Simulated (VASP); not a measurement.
W4C3, 7 atoms in the cell. The cell holds a slab with vacuum, 7 atoms: a = 2.906 Å, b = 2.906 Å, c = 29.447 Å, α = 90.00°, β = 90.00°, γ = 120.00°. 

| Item | Value |
| --- | --- |
| Program | VASP 6.6.1 |
| Task | single point |
| Functional | r2SCAN |
| Dispersion | rVV10 |
| Potentials or basis | VASP PAW PBE potentials, release 64 (W_sv, C) |
| Cutoff | 580 eV |
| k mesh | 15 × 15 × 1 |
| Occupations | methfessel-paxton, width 0.1 eV |
| Spin | no spin polarisation |
| Dipole correction | yes |
| Further INCAR settings | ALGO = Normal; EDIFF = 1e-06; NBANDS = 43 |

Potentials or basis: VASP PAW PBE potentials, release 64 (W_sv, C).

Run with:

```bash
$ cat potpaw_PBE.64/W_sv/POTCAR potpaw_PBE.64/C/POTCAR > POTCAR
$ cp INCAR.step1 INCAR
$ mpirun -np 1 vasp_std > vasp.out
$ cp INCAR.step2 INCAR
$ mpirun -np 1 vasp_std > vasp.out
```

Hardware: 1 thread of Intel(R) Xeon(R) Platinum 8488C (Sapphire Rapids), with other jobs on the host.

**Question.** Estimate the wall time of this run.

**Answer.** Run time: 53 min on 1 thread of Intel(R) Xeon(R) Platinum 8488C (Sapphire Rapids), with other jobs on the host, peak memory 0.98 GiB. Counts: k points 27.
